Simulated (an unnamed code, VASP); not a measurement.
## ScAl: VASP beside the unnamed code

The input INCAR:

```
PREC     = Accurate       # precision mode
ENCUT    = 520            # plane-wave cutoff, eV
EDIFF    = 1E-6           # SCF threshold, eV
ISMEAR   = 0              # smearing method
SIGMA    = 0.1            # smearing width, eV
LREAL    = F              # projectors in reciprocal space
LASPH    = T              # aspherical terms in the spheres
NELM     = 100            # most SCF steps
ALGO     = Fast           # electronic algorithm
ISIF     = 2              # what is computed and relaxed
LWAVE    = F              # write WAVECAR
LCHARG   = F              # write CHGCAR
GGA      = PS             # functional
NBANDS   = 22             # bands
```

KPOINTS

```
regular mesh
0
Gamma
  2 2 2
```

File POSCAR:

```
ScAl
1.0
    2.2780325582     -5.3478610218      0.0368666424
    2.1011380951      5.2749700996      0.0138306946
    0.0441884418     -0.0082734916      3.7459477945
Sc Al
2 2
Direct
    0.8549726645      0.1138260522      0.2464746998
    0.1320592322      0.8601382153      0.7466630200
    0.5729345011      0.3840009570      0.2397095643
    0.4013030673      0.5775290091      0.7558236362
```

Input for the unnamed code:

```yaml
crystal:
  lattice:
    - [2.2780325582, -5.3478610218, 0.0368666424]
    - [2.1011380951, 5.2749700996, 0.0138306946]
    - [0.0441884418, -0.0082734916, 3.7459477945]
  atoms:
    - { symbol: Sc, position: [0.8549726645, 0.1138260522, 0.2464746998] }
    - { symbol: Sc, position: [0.1320592322, 0.8601382153, 0.74666302] }
    - { symbol: Al, position: [0.5729345011, 0.384000957, 0.2397095643] }
    - { symbol: Al, position: [0.4013030673, 0.5775290091, 0.7558236362] }
basis:
  ecutwfc: 420
kpoints:
  mp_grid: { grid: [2, 2, 2] }
hamiltonian:
  xc: pbesol
scf:
  occupations: { method: gaussian, width: 0.1 }
output:
  forces: true
  stress: true
  eigenvalues: true
```

Change from the starting cell: kmesh displaced: [2, 2, 2] Gamma-centred.

Alike in both runs: task single point; functional PBEsol; k mesh 2 × 2 × 2; occupations gaussian, width 0.1 eV; no spin polarisation.

```csv
,VASP,unnamed code
version,VASP 6.6.1,unnamed code
potentials or method,"VASP PAW PBE potentials, release 64 (Sc_sv, Al), cutoff 520 eV","scalar-relativistic, plane waves, PAW"
valence electrons in the cell,28,28
```

The unnamed code gave:

```
gap on the k mesh at the Fermi level (eV)                     : none
pressure (GPa)                                                : -4.0
traceless stress, the component that is largest in VASP (GPa) : -8.62
rms of the force components (eV/Å)                            : 0.247
```

Q: Estimate VASP's values.

A: gap on the k mesh at the Fermi level (eV): none; pressure (GPa): -3.9; traceless stress, the component that is largest in VASP (GPa): -8.63; rms of the force components (eV/Å): 0.248.

VASP's potentials were made for PBE, not for PBEsol. Atom by atom the forces differ by 0.001 eV/Å (rms over components). A gap of «none» marks a metal or a gap that the smearing closes. The functional is the same, so the differences come from potentials, cutoffs and numerics.

The k mesh is coarse, so the values compare programs but aren't converged.
